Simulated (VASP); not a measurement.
A run of VASP 6.6.1 is set up as follows.

POSCAR

```
Co
1.0
    0.0000000000      2.5172988839      2.5172988839
    2.5172988839      0.0000000000      2.5172988839
    2.5172988839      2.5172988839      0.0000000000
Co
2
Direct
    0.1250000000      0.1250000000      0.1250000000
    0.8750000000      0.8750000000      0.8750000000
```

File INCAR.step1:

```
PREC = Accurate
ENCUT = 520
ISMEAR = -1
SIGMA = 0.05
LREAL = F
LASPH = T
NELM = 150
ISPIN = 2
MAGMOM = 1.917 1.917
LMAXMIX = 4
NBANDS = 20
GGA = PE
ALGO = Normal
EDIFF = 1E-4
LWAVE = T
LCHARG = F
```

The input INCAR.step2:

```
PREC = Accurate
ENCUT = 520
EDIFF = 1E-7
ISMEAR = -1
SIGMA = 0.05
LREAL = F
LASPH = T
NELM = 150
ALGO = Normal
ISIF = 2
LWAVE = F
LCHARG = F
ISPIN = 2
MAGMOM = 1.917 1.917
LORBIT = 11
LMAXMIX = 4
METAGGA = R2SCAN
LMIXTAU = T
NBANDS = 20
ISTART = 1
```

Contents of KPOINTS:

```
regular mesh
0
Gamma
  12 12 12
```

Potentials or basis: VASP PAW PBE potentials, release 64 (Co).

Command:

```bash
$ cat potpaw_PBE.64/Co/POTCAR > POTCAR
$ cp INCAR.step1 INCAR
$ mpirun -np 1 vasp_std > vasp.out
$ cp INCAR.step2 INCAR
$ mpirun -np 1 vasp_std > vasp.out
```

Problem. Estimate the pressure.

Solution. -0.5 GPa.

Problem. Predict the net moment.

Solution. 3.65 μB per cell.

Caveat: the PAW data sets were made with another functional, which shifts forces and pressure a little.

Timing: the r2SCAN single point behind this (2 atoms in its input) took 6.5 min (wall time) on one MPI rank of Intel Xeon Platinum 8259CL (Skylake/Cascade Lake). The host was shared with other jobs.
